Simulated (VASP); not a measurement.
# C (Im-3m) in VASP: single point with r2SCAN

Aim: the single point of C with r2SCAN.

All numbers are computed with VASP 6.6.1; they aren't measurements. Logs are shortened: lines on timing, memory, paths and dates and some standing lists are left out, and cuts for length are marked.

### Step 1. The cell of the first run

Symmetry: Im-3m, No. 229, cubic system. Conventional cell: a = 4.843 Å, b = 4.843 Å, c = 4.843 Å, α = 90.00°, β = 90.00°, γ = 90.00°. C (site symmetry 3m) has 4 C at 1.47 to 1.58 Å within 2.0 Å.

### Step 2. Single point, r2SCAN

Input file POSCAR:

```
C
1.0
   -2.4217198476      2.4217198476      2.4217198476
    2.4217198476     -2.4217198476      2.4217198476
    2.4217198476      2.4217198476     -2.4217198476
C
8
Direct
    0.3253069600      0.0000000000      0.0000000000
    0.6746930400      0.6746930400      0.6746930400
    0.0000000000      0.3253069600      0.0000000000
    0.0000000000      0.0000000000      0.3253069600
    0.0000000000      0.6746930400      0.0000000000
    0.3253069600      0.3253069600      0.3253069600
    0.6746930400      0.0000000000      0.0000000000
    0.0000000000      0.0000000000      0.6746930400
```

Input file INCAR.step1:

```
PREC     = Accurate       # precision mode
ENCUT    = 660            # plane-wave cutoff, eV
ISMEAR   = 0              # smearing method
SIGMA    = 0.1            # smearing width, eV
LREAL    = F              # projectors in reciprocal space
LASPH    = T              # aspherical terms in the spheres
NELM     = 120            # most SCF steps
NBANDS   = 26             # bands
GGA      = PE             # functional
ALGO     = Normal         # electronic algorithm
EDIFF    = 1E-5           # SCF threshold, eV
LWAVE    = T              # write WAVECAR
LCHARG   = F              # write CHGCAR
GGA_COMPAT= F
```

Input file INCAR.step2:

```
PREC     = Accurate       # precision mode
ENCUT    = 660            # plane-wave cutoff, eV
EDIFF    = 1E-6           # SCF threshold, eV
ISMEAR   = 0              # smearing method
SIGMA    = 0.1            # smearing width, eV
LREAL    = F              # projectors in reciprocal space
LASPH    = T              # aspherical terms in the spheres
NELM     = 120            # most SCF steps
ALGO     = Normal         # electronic algorithm
ISIF     = 2              # what is computed and relaxed
LWAVE    = F              # write WAVECAR
LCHARG   = T              # write CHGCAR
METAGGA  = R2SCAN         # meta-GGA
LMIXTAU  = T            
LELF     = T              # ELF
LVHAR    = T            
NBANDS   = 26             # bands
ISTART   = 1            
GGA_COMPAT= F
```

Input file KPOINTS:

```
Automatic mesh
0
Gamma
  6 6 6
```

Potentials or basis: VASP PAW PBE potentials, release 64 (C).

Launch:

```
$ cat potpaw_PBE.64/C/POTCAR > POTCAR
$ cp INCAR.step1 INCAR
$ mpirun -np 1 vasp_std > vasp.out
$ cp INCAR.step2 INCAR
$ mpirun -np 1 vasp_std > vasp.out
```

OUTCAR:

```text
PREC = Accurate
   ENCUT = 660
   EDIFF = 1E-6
   ISMEAR = 0
   LREAL = F
   LASPH = T
   NELM = 120
   ISIF = 2
   METAGGA = R2SCAN
   ISTART = 1

 ion  position               nearest neighbor table
   1  0.325  0.000  0.000-   7 1.47   6 1.58   5 1.58   8 1.58
   2  0.675  0.675  0.675-   6 1.47   5 1.58   7 1.58   8 1.58
   3  0.000  0.325  0.000-   5 1.47   6 1.58   7 1.58   8 1.58
   4  0.000  0.000  0.325-   8 1.47   6 1.58   7 1.58   5 1.58
   5  0.000  0.675  0.000-   3 1.47   2 1.58   1 1.58   4 1.58
   6  0.325  0.325  0.325-   2 1.47   1 1.58   3 1.58   4 1.58
   7  0.675  0.000  0.000-   1 1.47   2 1.58   3 1.58   4 1.58
   8  0.000  0.000  0.675-   4 1.47   2 1.58   3 1.58   1 1.58

  LATTYP: Found a body centered cubic cell.
 ALAT       =     4.8434396952

  Lattice vectors:

 A1 = (  -2.4217198476,   2.4217198476,   2.4217198476)
 A2 = (   2.4217198476,  -2.4217198476,   2.4217198476)
 A3 = (   2.4217198476,   2.4217198476,  -2.4217198476)

Analysis of symmetry for initial positions (statically):
=====================================================================
 Subroutine PRICEL returns:
 Original cell was already a primitive cell.

 Routine SETGRP: Setting up the symmetry group for a
 body centered cubic supercell.

 Subroutine GETGRP returns: Found 48 space group operations
 (whereof 48 operations were pure point group operations)
 out of a pool of 48 trial point group operations.

The static configuration has the point symmetry O_h .

Analysis of symmetry for dynamics (positions and initial velocities):
=====================================================================
 Subroutine PRICEL returns:
 Original cell was already a primitive cell.

 Routine SETGRP: Setting up the symmetry group for a
 body centered cubic supercell.

 Subroutine GETGRP returns: Found 48 space group operations
 (whereof 48 operations were pure point group operations)
 out of a pool of 48 trial point group operations.

The dynamic configuration has the point symmetry O_h .

 Subroutine INISYM returns: Found 48 space group operations
 (whereof 48 operations are pure point group operations),
 and found     1 'primitive' translations

----------------------------------------------------------------------------------------

                                     Primitive cell

  volume of cell :      56.8109

  direct lattice vectors                    reciprocal lattice vectors
    -2.421719848  2.421719848  2.421719848     0.000000000  0.206464840  0.206464840
     2.421719848 -2.421719848  2.421719848     0.206464840  0.000000000  0.206464840
     2.421719848  2.421719848 -2.421719848     0.206464840  0.206464840  0.000000000

  length of vectors
     4.194541818  4.194541818  4.194541818     0.291985376  0.291985376  0.291985376

  position of ions in fractional coordinates (direct lattice)
     0.325306960  0.000000000  0.000000000
     0.674693040  0.674693040  0.674693040
     0.000000000  0.325306960  0.000000000
     0.000000000  0.000000000  0.325306960
     0.000000000  0.674693040  0.000000000
     0.325306960  0.325306960  0.325306960
     0.674693040  0.000000000  0.000000000
     0.000000000  0.000000000  0.674693040

  ion indices of the primitive-cell ions
   primitive index   ion index
                 1           1
                 2           2
                 3           3
                 4           4
                 5           5
                 6           6
                 7           7
                 8           8

----------------------------------------------------------------------------------------

 KPOINTS: Automatic mesh

Automatic generation of k-mesh.
 Grid dimensions read from file:
 generate k-points for:    6    6    6

 Generating k-lattice:

  Cartesian coordinates                     Fractional coordinates (reciprocal lattice)
     0.000000000  0.034410807  0.034410807     0.166666667  0.000000000  0.000000000
     0.034410807  0.000000000  0.034410807     0.000000000  0.166666667  0.000000000
     0.034410807  0.034410807  0.000000000     0.000000000  0.000000000  0.166666667

  Length of vectors
     0.048664229  0.048664229  0.048664229

  Shift w.r.t. Gamma in fractional coordinates (k-lattice)
     0.000000000  0.000000000  0.000000000

 Subroutine IBZKPT returns following result:
 ===========================================

 Found     16 irreducible k-points:

 Following reciprocal coordinates:
            Coordinates               Weight
  0.000000  0.000000  0.000000      1.000000
  0.166667  0.000000  0.000000     12.000000
  0.333333  0.000000  0.000000     12.000000
  0.500000  0.000000  0.000000      6.000000
  0.166667  0.166667  0.000000     24.000000
  0.333333  0.166667 -0.000000     48.000000
[... 8 lines left out ...]
  0.500000  0.500000  0.333333     12.000000
  0.500000  0.500000  0.500000      1.000000
   k-points           NKPTS =     16   k-points in BZ     NKDIM =     16   number of bands    NBANDS=     26
   number of dos      NEDOS =    301   number of ions     NIONS =      8
   total plane-waves  NPLWV =  46656
   dimension x,y,z NGX =    36 NGY =   36 NGZ =   36
   dimension x,y,z NGXF=    72 NGYF=   72 NGZF=   72
   ions per type =               8
   NGX,Y,Z   is equivalent  to a cutoff of  14.27, 14.27, 14.27 a.u.
   NGXF,Y,Z  is equivalent  to a cutoff of  28.54, 28.54, 28.54 a.u.
 SYSTEM =  unknown system
   PREC   = accura    normal or accurate (medium, high low for compatibility)
   ISTART =      1    job   : 0-new  1-cont  2-samecut
   ICHARG =      0    charge: 1-file 2-atom 10-const
   ISPIN  =      1    spin polarized calculation?
   LNONCOLLINEAR =      F non collinear calculations
   LSORBIT =      F    spin-orbit coupling
   LASPH  =      T    aspherical Exc in radial PAW
   ENCUT  =  660.0 eV  48.51 Ry    6.96 a.u.   8.79  8.79  8.79*2*pi/ulx,y,z
   NELM   =    120;   NELMIN=  2; NELMDL=  0     # of ELM steps
   EDIFF  = 0.1E-05   stopping-criterion for ELM
   LREAL  =      F    real-space projection
   EDIFFG = 0.1E-04   stopping-criterion for IOM
   NSW    =      0    number of steps for IOM
   IBRION =     -1    ionic relax: 0-MD 1-quasi-New 2-CG
   NFREE  =      0    steps in history (QN), initial steepest desc. (CG)
   ISIF   =      2    stress and relaxation
   ISYM   =      2    0-nonsym 1-usesym 2-fastsym
   POTIM  = 0.5000    time-step for ionic-motion
   TEBEG  =    0.0;   TEEND  =   0.0 temperature during run
   PSTRESS=    0.0 pullay stress
   NELECT =      32.0000    total number of electrons
   NUPDOWN=      -1.0000    fix difference up-down
   EMIN   =  10.00;   EMAX   =-10.00  energy-range for DOS
   EFERMI =   0.00;   METHOD = LEGACY
   ISMEAR =     0;   SIGMA  =   0.10  broadening in eV -4-tet -1-fermi 0-gaus
   EFERMI_NEDOS =   21; number of points for ismear=-14 and -15
   IALGO  =     38    algorithm
   IMIX   =      4    mixing-type and parameters
     AMIX     =   0.40;   BMIX     =  1.00
     AMIX_MAG =   1.60;   BMIX_MAG =  1.00
  volume/ion in A,a.u.               =       7.10        47.92
  Fermi-wavevector in a.u.,A,eV,Ry     =   1.352013  2.554934 24.870629  1.827940
  Thomas-Fermi vector in A             =   2.479387
   LORBIT       =      0    0 simple, 1 ext, 2 COOP (PROOUT), +10 PAW based schemes
   METAGGA = R2SCAN    functional components
   LHFCALC =     F    Hartree Fock is set to
   AEXX    =    0.0000 exact exchange contribution
   IVDW    =     0    specifies the selected vdW correction
   LEPSILON=     F    determine dielectric tensor
   LRPA    =     F    only Hartree local field effects (RPA)
 non-spin polarized calculation
 Gauss-broadening in eV      SIGMA  =   0.10
  energy-cutoff  :      660.00
  volume of cell :       56.81
 maximum number of plane-waves:      2214
   NGX = 17   NGY = 17   NGZ = 17

 number of electron      32.0000001 magnetization

 Free energy of the ion-electron system (eV)
  ---------------------------------------------------
  ext. energy  EPLUGINS =         0.00000000
  ---------------------------------------------------
  free energy    TOTEN  =       -73.04205725 eV

  energy without entropy =      -73.04205725  energy(sigma->0) =      -73.04205725

 E-fermi :   7.1566     XC(G=0): -12.5012

 val. band max:        6.6971577972   @ k =   0.5000   0.5000   0.5000
 cond. band min:       9.7909352667   @ k =   0.1667   0.1667   0.1667
 fundamental gap:      3.0937774695
 Fermi energy:         7.1566250298

 k-point     1 :       0.0000    0.0000    0.0000
  band No.  band energies     occupation
      1     -15.4845      2.00000
      2      -6.9409      2.00000
      3      -6.9409      2.00000
      4      -6.9409      2.00000
      5      -6.0109      2.00000
      6      -6.0109      2.00000
[... 18 lines left out ...]
     25      18.7232      0.00000
     26      18.7232      0.00000

 k-point     2 :       0.1667    0.0000    0.0000
  band No.  band energies     occupation
      1     -15.3011      2.00000
      2      -8.4864      2.00000
      3      -7.8139      2.00000
      4      -6.8781      2.00000
      5      -6.1672      2.00000
      6      -5.8062      2.00000
[... 18 lines left out ...]
     25      18.4758      0.00000
     26      18.6158      0.00000

 k-point     3 :       0.3333    0.0000    0.0000
  band No.  band energies     occupation
      1     -14.8466      2.00000
      2     -10.0998      2.00000
      3      -8.5540      2.00000
      4      -6.7475      2.00000
      5      -6.4426      2.00000
      6      -5.9045      2.00000
[... 340 lines left out ...]
 k-point    15 :       0.5000    0.5000    0.3333
  band No.  band energies     occupation
      1     -13.9784      2.00000
      2     -10.3778      2.00000
      3      -9.9760      2.00000
      4      -9.6031      2.00000
      5      -3.8790      2.00000
      6      -3.1718      2.00000
[... 18 lines left out ...]
     25      17.0593      0.00000
     26      17.6546      0.00000

 k-point    16 :       0.5000    0.5000    0.5000
  band No.  band energies     occupation
      1     -13.7170      2.00000
      2     -10.2079      2.00000
      3     -10.2079      2.00000
      4     -10.2079      2.00000
      5      -3.5458      2.00000
      6      -3.5458      2.00000
[... 18 lines left out ...]
     25      16.3926      0.00000
     26      16.3926      0.00000

------------------------ aborting loop because EDIFF is reached ----------------------------------------

  FORCE on cell =-STRESS in cart. coord.  units (eV):
  Direction    XX          YY          ZZ          XY          YZ          ZX
  --------------------------------------------------------------------------------------
  -------------------------------------------------------------------------------------
  Total        1.1921130      1.1921130      1.1921130      0.0000000      0.0000000     -0.0000000
  in kB       33.6198922     33.6198922     33.6198922      0.0000000      0.0000000     -0.0000000
  external PRESSURE =      33.6198922 kB  Pullay stress =       0.0000000 kB

 VOLUME and BASIS-vectors are now :
 -----------------------------------------------------------------------------
  energy-cutoff  :      660.00
  volume of cell :       56.81
      direct lattice vectors                 reciprocal lattice vectors
    -2.421719848  2.421719848  2.421719848     0.000000000  0.206464840  0.206464840
     2.421719848 -2.421719848  2.421719848     0.206464840  0.000000000  0.206464840
     2.421719848  2.421719848 -2.421719848     0.206464840  0.206464840  0.000000000

 POSITION                                       TOTAL-FORCE (eV/Angst)
 -----------------------------------------------------------------------------------
     -0.78780      0.78780      0.78780        -0.086327      0.086327      0.086327
      1.63392      1.63392      1.63392        -0.086327     -0.086327     -0.086327
      0.78780     -0.78780      0.78780         0.086327     -0.086327      0.086327
      0.78780      0.78780     -0.78780         0.086327      0.086327     -0.086327
      1.63392     -1.63392      1.63392        -0.086327      0.086327     -0.086327
      0.78780      0.78780      0.78780         0.086327      0.086327      0.086327
     -1.63392      1.63392      1.63392         0.086327     -0.086327     -0.086327
      1.63392      1.63392     -1.63392        -0.086327     -0.086327      0.086327
 -----------------------------------------------------------------------------------
    total drift:                                0.000000     -0.000000      0.000000

  FREE ENERGIE OF THE ION-ELECTRON SYSTEM (eV)
  ---------------------------------------------------
  free  energy   TOTEN  =       -73.0420572511 eV

  energy  without entropy=      -73.0420572511  energy(sigma->0) =      -73.04205725
```

It took 2.2 min on 1 thread of Intel Xeon 8481C, shared host; peak memory 0.21 GiB.

What came out:

```yaml
Free_energy: -73.0421 eV
Pressure: 3.4 GPa
Largest_force: 0.150 eV/Å
Band_gap_on_the_k_mesh: 3.09 eV (least direct gap 4.11 eV)
```

Forces on the atoms (eV/Å):
```
C   -0.086  0.086  0.086
C   -0.086 -0.086 -0.086
C    0.086 -0.086  0.086
C    0.086  0.086 -0.086
C   -0.086  0.086 -0.086
C    0.086  0.086  0.086
C    0.086 -0.086 -0.086
C   -0.086 -0.086  0.086
```

Caveat: the cell stands under pressure; the PAW data sets were made with another functional, which shifts forces and pressure a little.
